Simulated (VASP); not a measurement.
Sc: single point with PBEsol

Sc:

```
CELL_PARAMETERS angstrom
0.00000 2.44079 2.27050
2.44079 0.00000 2.27050
2.44079 2.44079 0.00000
ATOMIC_POSITIONS crystal
Sc 0.00000 0.00000 0.00000
```

This cell differs from its parent crystal: strain +0.0750 x Voigt [1, 1, 0, 0, 0, 0].

```
Program             : VASP 6.6.1
Task                : single point
Functional          : PBEsol
Potentials or basis : VASP PAW PBE potentials, release 64 (Sc_sv)
Cutoff              : 520 eV
k mesh              : 18 × 18 × 18
Occupations         : gaussian, width 0.15 eV
Spin                : no spin polarisation
```

```
Pressure               : -5.9 GPa
Band gap on the k mesh : zero (an odd number of electrons rules out a gap without spin polarisation)
```

Stress tensor (GPa, compression positive):
```
-6.40  0.00  0.00
 0.00 -6.40  0.00
 0.00  0.00 -4.87
```

Levels at points of the mesh, in eV from the Fermi level:
```
           k point  band 2  band 3  band 4  band 5  band 6  band 7  band 8  band 9
(0.00, 0.00, 0.00)  -28.03  -28.03  -28.03   -5.01    1.33    1.33    1.72    2.41
(0.50, 0.00, 0.00)  -28.32  -28.09  -28.06   -1.67    0.11    1.12    1.60    3.33
(0.50, 0.50, 0.00)  -28.31  -28.16  -28.16   -1.26   -0.61    2.31    3.43    3.65
(0.50, 0.00, 0.50)  -28.30  -28.15  -28.10   -1.40   -0.45    1.33    3.41    3.49
```

Wall time 2.3 min on 1 thread of Intel(R) Xeon(R) 6975P-C (Granite Rapids), with other jobs on the host, peak memory 0.27 GiB.

Caveat: the cell differs from its parent crystal (strain +0.0750 x Voigt [1, 1, 0, 0, 0, 0]); the cell stands under tension; the PAW data sets were made with another functional, which shifts forces and pressure a little.
